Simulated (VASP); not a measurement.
# BeGaSiH (P1) in VASP: single point with PBE

Aim: the single point of BeGaSiH with PBE.

Program: VASP 6.6.1. These are calculated values, not measurements. Logs are shortened: lines on timing, memory, paths and dates and some standing lists are left out, and cuts for length are marked.

### Step 1. The cell of the first run

The typed cell holds 4 atoms: a = 3.675 Å, b = 3.643 Å, c = 4.223 Å, α = 87.48°, β = 93.73°, γ = 120.45°.

### Step 2. Single point, PBE

File POSCAR:

```
BeGaSiH
1.0
    3.6734970000     -0.0045650000     -0.1186900000
   -1.8407020000      3.1429950000      0.0796100000
   -0.1381780000      0.0272420000      4.2207860000
H Si Ga Be
1 1 1 1
Direct
    0.6693480000      0.2656490000      0.9539310000
    0.3054300000      0.6819220000      0.4445120000
    0.6834740000      0.2785860000      0.5701040000
    0.0089120000      0.9828630000      0.0276840000
```

File INCAR.step1:

```
  ALGO = Normal
  EDIFF = 1E-7
  ENCUT = 520
  GGA = PE
  ISIF = 2
  ISMEAR = -1
  LASPH = True
  LCHARG = True
  LREAL = False
  LWAVE = False
  NBANDS = 18
  NELM = 100
  PREC = Accurate
  SIGMA = 0.1
```

File KPOINTS.step1:

```
Automatic mesh
0
Gamma
  6 6 4
  0 0 0.5
```

File INCAR.step2:

```
  ALGO = Normal
  EDIFF = 1E-7
  ENCUT = 520
  GGA = PE
  ICHARG = 11
  ISIF = 2
  ISMEAR = -5
  LASPH = True
  LCHARG = False
  LORBIT = 11
  LREAL = False
  LWAVE = False
  NEDOS = 1001
  NELM = 100
  PREC = Accurate
  SIGMA = 0.1
```

File KPOINTS.step2:

```
k-points
0
Gamma
  9 9 6
```

Potentials or basis: VASP PAW PBE potentials, release 64 (H, Si, Ga_d, Be).

Run with:

```
> cat potpaw_PBE.64/H/POTCAR potpaw_PBE.64/Si/POTCAR potpaw_PBE.64/Ga_d/POTCAR potpaw_PBE.64/Be/POTCAR > POTCAR
> cp INCAR.step1 INCAR
> cp KPOINTS.step1 KPOINTS
> mpirun -np 1 vasp_std > vasp.out
> cp INCAR.step2 INCAR
> cp KPOINTS.step2 KPOINTS
> mpirun -np 1 vasp_std > vasp.out
```

OUTCAR:

```text
EDIFF = 1E-7
   ENCUT = 520
   GGA = PE
   ICHARG = 11
   ISIF = 2
   ISMEAR = -5
   LASPH = True
   LORBIT = 11
   LREAL = False
   NELM = 100
   PREC = Accurate

 ion  position               nearest neighbor table
   1  0.669  0.266  0.954-   3 1.62
   2  0.305  0.682  0.445-   3 1.97   3 2.09   3 2.51   4 2.51
   3  0.683  0.279  0.570-   1 1.62   2 1.97   2 2.09   2 2.51
   4  0.009  0.983  0.028-   2 2.51

  LATTYP: Found a triclinic cell.
 ALAT       =     3.6754167606
 B/A-ratio  =     0.9888980438
 C/A-ratio  =     1.1490220936
 COS(alpha) =     0.0216752362
 COS(beta)  =     0.0649851904
 COS(gamma) =     0.5032728190

  Lattice vectors:

 A1 = (  -3.6734970000,   0.0045650000,   0.1186900000)
 A2 = (  -1.8327950000,  -3.1384300000,   0.0390800000)
 A3 = (  -0.1381780000,   0.0272420000,   4.2207860000)

Analysis of symmetry for initial positions (statically):
=====================================================================
 Subroutine PRICEL returns:
 Original cell was already a primitive cell.

 Routine SETGRP: Setting up the symmetry group for a
 triclinic supercell.

 Subroutine GETGRP returns: Found  1 space group operations
 (whereof  1 operations were pure point group operations)
 out of a pool of  2 trial point group operations.

The static configuration has the point symmetry C_1 .

Analysis of symmetry for dynamics (positions and initial velocities):
=====================================================================
 Subroutine PRICEL returns:
 Original cell was already a primitive cell.

 Routine SETGRP: Setting up the symmetry group for a
 triclinic supercell.

 Subroutine GETGRP returns: Found  1 space group operations
 (whereof  1 operations were pure point group operations)
 out of a pool of  2 trial point group operations.

The dynamic configuration has the point symmetry C_1 .

 Subroutine INISYM returns: Found  1 space group operations
 (whereof  1 operations are pure point group operations),
 and found     1 'primitive' translations

----------------------------------------------------------------------------------------

                                     Primitive cell

  volume of cell :      48.6433
[... 111 lines left out ...]
   EFERMI_NEDOS =   21; number of points for ismear=-14 and -15
   IALGO  =     38    algorithm
   IMIX   =      4    mixing-type and parameters
     AMIX     =   0.40;   BMIX     =  1.00
     AMIX_MAG =   1.60;   BMIX_MAG =  1.00
  volume/ion in A,a.u.               =      12.16        82.07
  Fermi-wavevector in a.u.,A,eV,Ry     =   1.217336  2.300432 20.162570  1.481907
  Thomas-Fermi vector in A             =   2.352660
   LORBIT       =     11    0 simple, 1 ext, 2 COOP (PROOUT), +10 PAW based schemes
   GGA     = PE    functional components
   LHFCALC =     F    Hartree Fock is set to
   AEXX    =    0.0000 exact exchange contribution
   IVDW    =     0    specifies the selected vdW correction
   LEPSILON=     F    determine dielectric tensor
   LRPA    =     F    only Hartree local field effects (RPA)
 non-spin polarized calculation
 Fermi weights with tetrahedron method with Bloechl corrections
  energy-cutoff  :      520.00
  volume of cell :       48.64
 maximum number of plane-waves:      1328

 number of electron      20.0000003 magnetization

 Free energy of the ion-electron system (eV)
  ---------------------------------------------------
  ext. energy  EPLUGINS =         0.00000000
  ---------------------------------------------------
  free energy    TOTEN  =       -10.88440331 eV

  energy without entropy =      -10.88440331  energy(sigma->0) =      -10.88440331

 E-fermi :   6.0808     XC(G=0): -10.4181

 val. band max:        6.4156028228   @ k =  -0.0000   0.1111   0.3333
 cond. band min:       5.8925184171   @ k =   0.2222   0.2222   0.5000
 fundamental gap:     -0.5230844057
 Fermi energy:         6.0808443147

 k-point     1 :       0.0000    0.0000    0.0000
  band No.  band energies     occupation
      1      -9.5641      2.00000
      2      -9.3917      2.00000
      3      -9.2743      2.00000
      4      -9.2012      2.00000
      5      -9.1319      2.00000
      6      -6.4567      2.00000
      7       1.1865      2.00000
      8       2.8720      2.00000
      9       5.3801      2.00000
     10       7.2681     -0.20750
     11       7.6502      0.00000
     12       8.6066      0.00000
     13       9.0244      0.00000
     14      11.0104      0.00000
[... 377 lines left out ...]
      1      -9.4948      2.00000
      2      -9.3829      2.00000
      3      -9.2451      2.00000
      4      -9.2291      2.00000
      5      -9.1385      2.00000
      6      -4.9298      2.00000
      7      -0.4268      2.00000
      8       2.8762      2.00000
      9       4.0440      2.00000
     10       4.4050      2.00000
     11       6.3579      0.00079
     12       8.3587      0.00000
     13       9.5399      0.00000
     14      10.7780      0.00000

 [... further k-points ...]

------------------------ aborting loop because EDIFF is reached ----------------------------------------

  FORCE on cell =-STRESS in cart. coord.  units (eV):
  Direction    XX          YY          ZZ          XY          YZ          ZX
  --------------------------------------------------------------------------------------
  -------------------------------------------------------------------------------------
  Total        3.4025369     15.1130410      3.7983538      6.1318365      2.4434518     -1.2197025
  in kB      112.0702634    497.7822528    125.1073901    201.9659310     80.4806217    -40.1736659
  external PRESSURE =     244.9866354 kB  Pullay stress =       0.0000000 kB

 VOLUME and BASIS-vectors are now :
 -----------------------------------------------------------------------------
  energy-cutoff  :      520.00
  volume of cell :       48.64
      direct lattice vectors                 reciprocal lattice vectors
     3.673497000 -0.004565000 -0.118690000     0.272673533  0.159491828  0.007897251
    -1.840702000  3.142995000  0.079610000     0.000329635  0.318412695 -0.002044323
    -0.138178000  0.027242000  4.220786000     0.007661459 -0.001520747  0.237183329

 POSITION                                       TOTAL-FORCE (eV/Angst)
 -----------------------------------------------------------------------------------
      1.83805      0.85786      3.96804         0.074568     -0.095550      0.990125
     -0.19464      2.15399      1.89423         1.893013     -4.337198     -3.873643
      1.91917      0.88801      2.34734        -1.959686      4.281912      2.693393
     -1.78025      3.08985      0.19404        -0.007895      0.150836      0.190124
 -----------------------------------------------------------------------------------
    total drift:                                0.000852     -0.001348      0.003753

  FREE ENERGIE OF THE ION-ELECTRON SYSTEM (eV)
  ---------------------------------------------------
  free  energy   TOTEN  =       -10.8844033081 eV

  energy  without entropy=      -10.8844033081  energy(sigma->0) =      -10.88440331

 total charge

# of ion       s       p       d       tot
------------------------------------------
    1        0.511   0.018   0.000   0.529
    2        0.801   1.036   0.000   1.837
    3        0.989   1.209  10.055  12.252
    4        0.368   0.322   0.000   0.690
--------------------------------------------------
tot          2.669   2.584  10.055  15.308
```

OUTCAR.step1:

```text
EDIFF = 1E-7
   ENCUT = 520
   GGA = PE
   ISIF = 2
[... 737 lines left out ...]
      1.83805      0.85786      3.96804         0.094940     -0.090988      1.005864
     -0.19464      2.15399      1.89423         1.802536     -4.349451     -3.880804
      1.91917      0.88801      2.34734        -1.923454      4.307761      2.689701
     -1.78025      3.08985      0.19404         0.025978      0.132678      0.185238
 -----------------------------------------------------------------------------------
    total drift:                               -0.000210     -0.000176      0.000663

  FREE ENERGIE OF THE ION-ELECTRON SYSTEM (eV)
  ---------------------------------------------------
  free  energy   TOTEN  =       -10.8483103511 eV

  energy  without entropy=      -10.8215923593  energy(sigma->0) =      -10.83495136
```

Run time: 86 s. Hardware: 1 thread of AMD EPYC 7R13 (Zen 3), shared host; peak memory 0.29 GiB.

What came out:

| Item | Value |
| --- | --- |
| Valence electrons inside the program's atomic spheres | H 0.53; Si 1.84; Ga 12.25; Be 0.69 |

Caveat: the k points lie up to 0.37 Å⁻¹ apart; tetrahedron occupations give inexact forces and stress in metals.
